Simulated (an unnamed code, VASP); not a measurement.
One calculation of Ti, two programs

```xyz
8
Lattice="5.1676 0.0000 0.0000 0.0000 5.1676 0.0000 0.0000 0.0000 5.1676" Properties=species:S:1:pos:R:3 pbc="T T T"
Ti    2.5838    2.5838    2.5838
Ti    0.0000    0.0000    0.0000
Ti    1.2919    0.0000    2.5838
Ti    2.5838    1.2919    0.0000
Ti    2.5838    3.8757    0.0000
Ti    3.8757    0.0000    2.5838
Ti    0.0000    2.5838    3.8757
Ti    0.0000    2.5838    1.2919
```

Alike in both runs: task single point; functional PBE; k mesh 4 × 4 × 4; occupations gaussian, width 0.1 eV; no spin polarisation.

|  | VASP | unnamed code |
| --- | --- | --- |
| version | VASP 6.6.1 | unnamed code |
| potentials or method | VASP PAW PBE potentials, release 64 (Ti_sv) | scalar-relativistic, plane waves, PAW |
| plane-wave cutoff (eV) | 550 | 420 |
| valence electrons in the cell | 96 | 96 |

|  | VASP | unnamed code | unnamed code less VASP |
| --- | --- | --- | --- |
| gap on the k mesh at the Fermi level (eV) | none | none | - |
| pressure (GPa) | 0.6 | 0.9 | +0.25 |

A gap of «none» marks a metal or a gap that the smearing closes. With one functional, cell and mesh, what is left measures potentials, basis and numerics.
